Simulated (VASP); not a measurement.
# HfO2 (Fm-3m) in VASP: notebook

Runs on HfO2. Level: r2SCAN. Tasks: relaxation of cell and atoms.

Program: VASP 6.6.1. These are calculated values, not measurements. Logs are shortened: lines on timing, memory, paths and dates and some standing lists are left out, and cuts for length are marked.

**1. The cell of the first run**

The structure is cubic, space group Fm-3m (No. 225). Conventional cell: a = 5.115 Å, b = 5.115 Å, c = 5.115 Å, α = 90.00°, β = 90.00°, γ = 90.00°. Within 2.9 Å of Hf (site symmetry m-3m) lie 8 O at 2.21 Å. Within 2.9 Å of O (site symmetry -43m) lie 4 Hf at 2.21 Å and 6 O at 2.56 Å.

**2. Relaxation of cell and atoms, r2SCAN, target pressure 5 GPa, at which the enthalpy is minimised**

Input file POSCAR:

```
HfO2
1.0
    0.0000000000      2.5575000000      2.5575000000
    2.5575000000      0.0000000000      2.5575000000
    2.5575000000      2.5575000000      0.0000000000
Hf O
1 2
Direct
    0.0000000000      0.0000000000      0.0000000000
    0.2500000000      0.2500000000      0.2500000000
    0.7500000000      0.7500000000      0.7500000000
```

Input file INCAR.step1:

```
PREC = Accurate
ENCUT = 600
ISMEAR = -1
SIGMA = 0.01
LREAL = F
LASPH = T
NELM = 100
GGA = PE
ALGO = Normal
EDIFF = 1E-4
LWAVE = T
LCHARG = F
```

Input file INCAR.step2:

```
PREC = Accurate
ENCUT = 600
EDIFF = 1E-7
ISMEAR = -1
SIGMA = 0.01
LREAL = F
LASPH = T
NELM = 100
ALGO = Normal
ISIF = 3
LWAVE = F
LCHARG = F
METAGGA = R2SCAN
LMIXTAU = T
IBRION = 2
NSW = 80
EDIFFG = -0.05
PSTRESS = 50.0
ISTART = 1
```

Input file KPOINTS:

```
regular mesh
0
Gamma
  8 8 8
```

Potentials or basis: VASP PAW PBE potentials, release 64 (Hf_pv, O).

Command:

```sh
cat potpaw_PBE.64/Hf_pv/POTCAR potpaw_PBE.64/O/POTCAR > POTCAR
cp INCAR.step1 INCAR
mpirun -np 1 vasp_std > vasp.out
cp INCAR.step2 INCAR
mpirun -np 1 vasp_std > vasp.out
```

OUTCAR:

```text
PREC = Accurate
   ENCUT = 600
   EDIFF = 1E-7
   ISMEAR = -1
   LREAL = F
   LASPH = T
   NELM = 100
   ISIF = 3
   METAGGA = R2SCAN
   IBRION = 2
   NSW = 80
   EDIFFG = -0.05
   PSTRESS = 50.0
   ISTART = 1

 ion  position               nearest neighbor table
   1  0.000  0.000  0.000-   3 2.21   3 2.21   3 2.21   2 2.21   3 2.21   2 2.21   2 2.21   2 2.21

   2  0.250  0.250  0.250-   1 2.21   1 2.21   1 2.21   1 2.21
   3  0.750  0.750  0.750-   1 2.21   1 2.21   1 2.21   1 2.21

  LATTYP: Found a face centered cubic cell.
 ALAT       =     5.1150000000

  Lattice vectors:

 A1 = (   0.0000000000,   2.5575000000,   2.5575000000)
 A2 = (   2.5575000000,   0.0000000000,   2.5575000000)
 A3 = (   2.5575000000,   2.5575000000,   0.0000000000)

Analysis of symmetry for initial positions (statically):
=====================================================================
 Subroutine PRICEL returns:
 Original cell was already a primitive cell.

 Routine SETGRP: Setting up the symmetry group for a
 face centered cubic supercell.

 Subroutine GETGRP returns: Found 48 space group operations
 (whereof 48 operations were pure point group operations)
 out of a pool of 48 trial point group operations.

The static configuration has the point symmetry O_h .

Analysis of symmetry for dynamics (positions and initial velocities):
=====================================================================
 Subroutine PRICEL returns:
 Original cell was already a primitive cell.

 Routine SETGRP: Setting up the symmetry group for a
 face centered cubic supercell.

 Subroutine GETGRP returns: Found 48 space group operations
 (whereof 48 operations were pure point group operations)
 out of a pool of 48 trial point group operations.

The dynamic configuration has the point symmetry O_h .

 Subroutine INISYM returns: Found 48 space group operations
 (whereof 48 operations are pure point group operations),
 and found     1 'primitive' translations

----------------------------------------------------------------------------------------

                                     Primitive cell

  volume of cell :      33.4562

  direct lattice vectors                    reciprocal lattice vectors
     0.000000000  2.557500000  2.557500000    -0.195503421  0.195503421  0.195503421
     2.557500000  0.000000000  2.557500000     0.195503421 -0.195503421  0.195503421
[... 104 lines left out ...]
   IALGO  =     38    algorithm
   IMIX   =      4    mixing-type and parameters
     AMIX     =   0.40;   BMIX     =  1.00
     AMIX_MAG =   1.60;   BMIX_MAG =  1.00
  volume/ion in A,a.u.               =      11.15        75.26
  Fermi-wavevector in a.u.,A,eV,Ry     =   1.423607  2.690227 27.574337  2.026657
  Thomas-Fermi vector in A             =   2.544186
   LORBIT       =      0    0 simple, 1 ext, 2 COOP (PROOUT), +10 PAW based schemes
   METAGGA = R2SCAN    functional components
   LHFCALC =     F    Hartree Fock is set to
   AEXX    =    0.0000 exact exchange contribution
   IVDW    =     0    specifies the selected vdW correction
   LEPSILON=     F    determine dielectric tensor
   LRPA    =     F    only Hartree local field effects (RPA)
 conjugate gradient relaxation of ions
 non-spin polarized calculation
  energy-cutoff  :      600.00
  volume of cell :       33.46
 maximum number of plane-waves:      1139
 NGX is ok and might be reduce to    30
   NGX = 15   NGY = 15   NGZ = 15

--------------------------------------- Ionic step        1  -------------------------------------------

 number of electron      21.9999993 magnetization

 Free energy of the ion-electron system (eV)
  ---------------------------------------------------
  ext. energy  EPLUGINS =         0.00000000
  ---------------------------------------------------
  free energy    TOTEN  =       -68.50076191 eV

  energy without entropy =      -68.50076191  energy(sigma->0) =      -68.50076191

------------------------ aborting loop because EDIFF is reached ----------------------------------------

  FORCE on cell =-STRESS in cart. coord.  units (eV):
  Direction    XX          YY          ZZ          XY          YZ          ZX
  --------------------------------------------------------------------------------------
  -------------------------------------------------------------------------------------
  Total       -2.5778543     -2.5778543     -2.5778543      0.0000000      0.0000000      0.0000000
  in kB     -123.4502670   -123.4502670   -123.4502670      0.0000000      0.0000000      0.0000000
  external PRESSURE =    -173.4502670 kB  Pullay stress =      50.0000000 kB
[... 65 lines left out ...]
--------------------------------------- Ionic step        3  -------------------------------------------

 number of electron      22.0000002 magnetization

 Free energy of the ion-electron system (eV)
  ---------------------------------------------------
  ext. energy  EPLUGINS =         0.00000000
  ---------------------------------------------------
  free energy    TOTEN  =       -68.55852465 eV

  energy without entropy =      -68.55852465  energy(sigma->0) =      -68.55852465

 E-fermi :   4.4676     XC(G=0): -12.8004

 val. band max:        4.2342485473   @ k =   0.5000   0.5000   0.0000
 cond. band min:       8.6433138356   @ k =   0.5000   0.5000   0.0000
 fundamental gap:      4.4090652883
 Fermi energy:         4.4676465286

 k-point     1 :       0.0000    0.0000    0.0000
  band No.  band energies     occupation
      1     -26.2374      2.00000
      2     -26.2374      2.00000
      3     -26.2374      2.00000
      4     -15.7346      2.00000
      5     -12.5424      2.00000
      6      -1.4490      2.00000
      7      -1.4490      2.00000
      8      -1.4490      2.00000
      9       3.5784      2.00000
     10       3.5784      2.00000
     11       3.5784      2.00000
     12       8.7406      0.00000
     13       8.7406      0.00000
     14      11.0149      0.00000
[... 401 lines left out ...]
      2     -26.4500      2.00000
      3     -26.3279      2.00000
      4     -14.0583      2.00000
      5     -13.4350      2.00000
      6      -0.8679      2.00000
      7      -0.4437      2.00000
      8       0.5185      2.00000
      9       1.8826      2.00000
     10       2.7977      2.00000
     11       2.9259      2.00000
     12       9.4481      0.00000
     13       9.9216      0.00000
     14      12.1111      0.00000
     15      13.2266      0.00000

 [... further k-points ...]

------------------------ aborting loop because EDIFF is reached ----------------------------------------

  FORCE on cell =-STRESS in cart. coord.  units (eV):
  Direction    XX          YY          ZZ          XY          YZ          ZX
  --------------------------------------------------------------------------------------
  -------------------------------------------------------------------------------------
  Total        0.8449645      0.8449645      0.8449645     -0.0000000      0.0000000     -0.0000000
  in kB       43.1583743     43.1583743     43.1583743     -0.0000000      0.0000000     -0.0000000
  external PRESSURE =      -6.8416257 kB  Pullay stress =      50.0000000 kB
[... 22 lines left out ...]
  energy  without entropy=      -68.5585246508  energy(sigma->0) =      -68.55852465

  enthalpy is  TOTEN    =       -67.5796132998 eV   P V=        0.9789113510

 reached required accuracy - stopping structural energy minimisation
```

OSZICAR.step1:

```text
N       E                     dE             d eps       ncg     rms          rms(c)
DAV:   1     0.111708184699E+03    0.11171E+03   -0.13967E+04   870   0.162E+03
DAV:   2    -0.318781776968E+02   -0.14359E+03   -0.13959E+03  1101   0.339E+02
DAV:   3    -0.360430735608E+02   -0.41649E+01   -0.41608E+01  1136   0.570E+01
DAV:   4    -0.360650901375E+02   -0.22017E-01   -0.22015E-01  1108   0.453E+00
DAV:   5    -0.360652931861E+02   -0.20305E-03   -0.20304E-03  1108   0.384E-01    0.453E+01
DAV:   6    -0.303886746174E+02    0.56766E+01   -0.30820E+01  1003   0.386E+01    0.414E+01
DAV:   7    -0.302796997017E+02    0.10897E+00   -0.81819E-01  1059   0.841E+00    0.285E+01
DAV:   8    -0.302523318146E+02    0.27368E-01   -0.27862E-01  1080   0.549E+00    0.630E+00
DAV:   9    -0.302387185155E+02    0.13613E-01   -0.51371E-02  1066   0.209E+00    0.169E+00
DAV:  10    -0.302388157874E+02   -0.97272E-04   -0.48630E-03  1150   0.547E-01    0.308E-01
DAV:  11    -0.302387851638E+02    0.30624E-04   -0.30396E-04   982   0.145E-01
   1 F= -.30238785E+02 E0= -.30238785E+02  d E =-.486184E-15
```

Run time: 3.6 min. Hardware: 1 thread of Intel Xeon Platinum 8375C at 2.90GHz (Ice Lake), shared host; peak memory 0.19 GiB.

What came out:

- Free energy: -68.5585 eV
- Relaxed volume: 10.46 Å³/atom
- Relaxed cell: a = 3.540 Å, b = 3.540 Å, c = 3.540 Å, α = 60.00°, β = 60.00°, γ = 60.00°
- Space group after relaxing (to 0.1 Å): Fm-3m (No. 225)
- Energy change on relaxing (the run minimises the enthalpy): -19.3 meV/atom
- Ionic steps: 3
- Pressure after relaxing: 4.3 GPa
- Band gap on the k mesh: 4.41 eV

The path:
```tsv
step	energy change (eV)	largest force (eV/Å)	pressure (GPa)	volume (Å³)
1	0.0000	0.0000	-12.35	33.46
2	0.4566	0.0000	48.09	27.94
3	-0.0578	0.0000	4.32	31.37
```

Final structure:
```
Hf O
1.0
     0.00000    2.50314    2.50314
     2.50314    0.00000    2.50314
     2.50314    2.50314    0.00000
Hf O
1 2
Direct
  0.00000 0.00000 0.00000
  0.25000 0.25000 0.25000
  0.75000 0.75000 0.75000
```

Levels at points of the mesh, in eV from the valence-band top:
```
           k point  band 8  band 9  band 10  band 11  band 12  band 13  band 14  band 15
(0.00, 0.00, 0.00)   -5.68   -0.66    -0.66    -0.66     4.51     4.51     6.78    11.50
(0.50, 0.00, 0.00)   -3.12   -2.89    -1.94    -1.94     5.25     5.25     7.87     9.76
(0.50, 0.50, 0.00)   -3.67   -1.62    -1.62     0.00     4.41     6.23     7.54     9.02
```

Caveat: the cell is relaxed towards a set pressure, so the run minimises the enthalpy, not the energy; the PAW data sets were made with another functional, which shifts forces and pressure a little; spin-orbit coupling is left out, which moves the levels of the heavy elements.

**3. Relaxation of cell and atoms, r2SCAN, target pressure 10 GPa, at which the enthalpy is minimised**

POSCAR is that of step 2.

Input file INCAR.step1:

```
  PREC = Accurate
  ENCUT = 600
  ISMEAR = -1
  SIGMA = 0.01
  LREAL = False
  LASPH = True
  NELM = 60
  GGA = PE
  ALGO = Normal
  EDIFF = 1E-4
  LWAVE = True
  LCHARG = False
```

Input file INCAR.step2:

```
  PREC = Accurate
  ENCUT = 600
  EDIFF = 1E-6
  ISMEAR = -1
  SIGMA = 0.01
  LREAL = False
  LASPH = True
  NELM = 60
  ALGO = Normal
  ISIF = 3
  LWAVE = False
  LCHARG = False
  METAGGA = R2SCAN
  LMIXTAU = True
  IBRION = 2
  NSW = 80
  EDIFFG = -0.05
  PSTRESS = 100.0
  ISTART = 1
```

KPOINTS is that of step 2.

Potentials or basis: VASP PAW PBE potentials, release 64 (Hf_pv, O).

Command:

```sh
cat potpaw_PBE.64/Hf_pv/POTCAR potpaw_PBE.64/O/POTCAR > POTCAR
cp INCAR.step1 INCAR
mpirun -np 1 vasp_std > vasp.out
cp INCAR.step2 INCAR
mpirun -np 1 vasp_std > vasp.out
```

OUTCAR:

```text
PREC = Accurate
   ENCUT = 600
   EDIFF = 1E-6
   ISMEAR = -1
   LREAL = False
   LASPH = True
   NELM = 60
   ISIF = 3
   METAGGA = R2SCAN
   IBRION = 2
   NSW = 80
   EDIFFG = -0.05
   PSTRESS = 100.0
   ISTART = 1

 ion  position               nearest neighbor table
   1  0.000  0.000  0.000-   3 2.21   3 2.21   3 2.21   2 2.21   3 2.21   2 2.21   2 2.21   2 2.21

   2  0.250  0.250  0.250-   1 2.21   1 2.21   1 2.21   1 2.21
   3  0.750  0.750  0.750-   1 2.21   1 2.21   1 2.21   1 2.21

  LATTYP: Found a face centered cubic cell.
 ALAT       =     5.1150000000

  Lattice vectors:

 A1 = (   0.0000000000,   2.5575000000,   2.5575000000)
 A2 = (   2.5575000000,   0.0000000000,   2.5575000000)
 A3 = (   2.5575000000,   2.5575000000,   0.0000000000)

Analysis of symmetry for initial positions (statically):
=====================================================================
 Subroutine PRICEL returns:
 Original cell was already a primitive cell.

 Routine SETGRP: Setting up the symmetry group for a
 face centered cubic supercell.

 Subroutine GETGRP returns: Found 48 space group operations
 (whereof 48 operations were pure point group operations)
 out of a pool of 48 trial point group operations.

The static configuration has the point symmetry O_h .

Analysis of symmetry for dynamics (positions and initial velocities):
=====================================================================
 Subroutine PRICEL returns:
 Original cell was already a primitive cell.

 Routine SETGRP: Setting up the symmetry group for a
 face centered cubic supercell.

 Subroutine GETGRP returns: Found 48 space group operations
 (whereof 48 operations were pure point group operations)
 out of a pool of 48 trial point group operations.

The dynamic configuration has the point symmetry O_h .

 Subroutine INISYM returns: Found 48 space group operations
 (whereof 48 operations are pure point group operations),
[... 138 lines left out ...]

 number of electron      21.9999993 magnetization

 Free energy of the ion-electron system (eV)
  ---------------------------------------------------
  ext. energy  EPLUGINS =         0.00000000
  ---------------------------------------------------
  free energy    TOTEN  =       -68.50076072 eV

  energy without entropy =      -68.50076072  energy(sigma->0) =      -68.50076072

------------------------ aborting loop because EDIFF is reached ----------------------------------------

  FORCE on cell =-STRESS in cart. coord.  units (eV):
  Direction    XX          YY          ZZ          XY          YZ          ZX
  --------------------------------------------------------------------------------------
  -------------------------------------------------------------------------------------
  Total       -2.5770883     -2.5770883     -2.5770883     -0.0000000      0.0000000     -0.0000000
  in kB     -123.4135806   -123.4135806   -123.4135806     -0.0000000      0.0000000     -0.0000000
  external PRESSURE =    -223.4135806 kB  Pullay stress =     100.0000000 kB
[... 104 lines left out ...]
--------------------------------------- Ionic step        4  -------------------------------------------

 number of electron      22.0000003 magnetization

 Free energy of the ion-electron system (eV)
  ---------------------------------------------------
  ext. energy  EPLUGINS =         0.00000000
  ---------------------------------------------------
  free energy    TOTEN  =       -68.53390596 eV

  energy without entropy =      -68.53390596  energy(sigma->0) =      -68.53390596

 E-fermi :   4.6573     XC(G=0): -12.9064

 val. band max:        4.3919579654   @ k =   0.5000   0.5000   0.0000
 cond. band min:       8.8541569340   @ k =   0.5000   0.5000   0.0000
 fundamental gap:      4.4621989686
 Fermi energy:         4.6573264598

 k-point     1 :       0.0000    0.0000    0.0000
  band No.  band energies     occupation
      1     -25.9930      2.00000
      2     -25.9930      2.00000
      3     -25.9930      2.00000
      4     -15.6931      2.00000
      5     -12.4084      2.00000
      6      -1.4093      2.00000
      7      -1.4093      2.00000
      8      -1.4093      2.00000
      9       3.7272      2.00000
     10       3.7272      2.00000
     11       3.7272      2.00000
     12       8.9448      0.00000
     13       8.9448      0.00000
     14      11.3222      0.00000
[... 401 lines left out ...]
      2     -26.2245      2.00000
      3     -26.0911      2.00000
      4     -13.9657      2.00000
      5     -13.3018      2.00000
      6      -0.8018      2.00000
      7      -0.3550      2.00000
      8       0.6052      2.00000
      9       2.0104      2.00000
     10       2.9298      2.00000
     11       3.0717      2.00000
     12       9.6735      0.00000
     13      10.1660      0.00000
     14      12.4448      0.00000
     15      13.5577      0.00000

 [... further k-points ...]

------------------------ aborting loop because EDIFF is reached ----------------------------------------

  FORCE on cell =-STRESS in cart. coord.  units (eV):
  Direction    XX          YY          ZZ          XY          YZ          ZX
  --------------------------------------------------------------------------------------
  -------------------------------------------------------------------------------------
  Total        1.8968480      1.8968480      1.8968480      0.0000000      0.0000000     -0.0000000
  in kB       98.6376658     98.6376658     98.6376658      0.0000000      0.0000000     -0.0000000
  external PRESSURE =      -1.3623342 kB  Pullay stress =     100.0000000 kB
[... 22 lines left out ...]
  energy  without entropy=      -68.5339059565  energy(sigma->0) =      -68.53390596

  enthalpy is  TOTEN    =       -66.6108596227 eV   P V=        1.9230463338

 reached required accuracy - stopping structural energy minimisation
```

OUTCAR.step1:

```text
PREC = Accurate
   ENCUT = 600
   ISMEAR = -1
   LREAL = False
   LASPH = True
   NELM = 60
[... 656 lines left out ...]
      0.00000      0.00000      0.00000        -0.000000     -0.000000     -0.000000
      1.27875      1.27875      1.27875        -0.000000      0.000000     -0.000000
      3.83625      3.83625      3.83625         0.000000      0.000000      0.000000
 -----------------------------------------------------------------------------------
    total drift:                                0.000000     -0.000000      0.000000

  FREE ENERGIE OF THE ION-ELECTRON SYSTEM (eV)
  ---------------------------------------------------
  free  energy   TOTEN  =       -30.2387851638 eV

  energy  without entropy=      -30.2387851638  energy(sigma->0) =      -30.23878516
```

It took 3.9 min on 1 thread of Intel Xeon Platinum 8375C at 2.90GHz (Ice Lake), shared host; peak memory 0.19 GiB.

Results:

```
Free energy                                                : -68.5339 eV
Relaxed volume                                             : 10.27 Å³/atom
Relaxed cell                                               : a = 3.519 Å, b = 3.519 Å, c = 3.519 Å, α = 60.00°, β = 60.00°, γ = 60.00°
Space group after relaxing (to 0.1 Å)                      : Fm-3m (No. 225)
Energy change on relaxing (the run minimises the enthalpy) : -11.0 meV/atom
Ionic steps                                                : 4
Pressure after relaxing                                    : 9.9 GPa
Band gap on the k mesh                                     : 4.46 eV
```

Step by step:
```csv
step,energy change (eV),largest force (eV/Å),pressure (GPa),volume (Å³)
1,0.0000,0.0000,-12.34,33.46
2,1.0183,0.0000,76.10,26.48
3,-0.0393,0.0000,8.69,30.92
4,-0.0331,0.0000,9.86,30.81
```

Final structure:
```xyz
3
Lattice="0.0000 2.4882 2.4882 2.4882 0.0000 2.4882 2.4882 2.4882 0.0000" Properties=species:S:1:pos:R:3 pbc="T T T"
Hf    0.0000    0.0000    0.0000
O     1.2441    1.2441    1.2441
O     3.7323    3.7323    3.7323
```

Caveat: the cell is relaxed towards a set pressure, so the run minimises the enthalpy, not the energy; the PAW data sets were made with another functional, which shifts forces and pressure a little; spin-orbit coupling is left out, which moves the levels of the heavy elements. A k mesh can miss the band edges.
